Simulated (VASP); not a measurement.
A run of VASP 6.6.1 is set up as follows.

The input INCAR:

```
SYSTEM = RaTe
ALGO = Normal
EDIFF = 1E-6
ENCUT = 500
GGA = PE
GGA_COMPAT = .FALSE.
ISIF = 2
ISMEAR = 0
LASPH = .TRUE.
LCHARG = .FALSE.
LREAL = .FALSE.
LWAVE = .FALSE.
NBANDS = 15
NELM = 120
PREC = Accurate
SIGMA = 0.05
```

Contents of KPOINTS:

```
k-points
0
G
  4 4 4
  0 0 0
```

Contents of POSCAR:

```
RaTe
1.0
    0.0000000000      3.6343007912      3.6343007912
    3.6343007912      0.0000000000      3.6343007912
    3.6343007912      3.6343007912      0.0000000000
Ra Te
1 1
Direct
    0.5000000000      0.5000000000      0.5000000000
    0.0000000000      0.0000000000      0.0000000000
```

Potentials or basis: VASP PAW PBE potentials, release 64 (Ra_sv, Te).

Launch:

```console
$ cat potpaw_PBE.64/Ra_sv/POTCAR potpaw_PBE.64/Te/POTCAR > POTCAR
$ mpirun -np 1 vasp_std > vasp.out
```

Question: Estimate the band gap on the k mesh.

Answer: 1.89 eV (least direct gap 2.12 eV).

Question: Predict the pressure.

Answer: 0.0 GPa.

Caveat: spin-orbit coupling is left out, which moves the levels of the heavy elements. A k mesh can miss the band edges.

The PBE single point behind this (2 atoms in its input) needed 24 s of wall time on one MPI rank of Intel Xeon Platinum 8259CL (Skylake/Cascade Lake). The host was shared with other jobs.
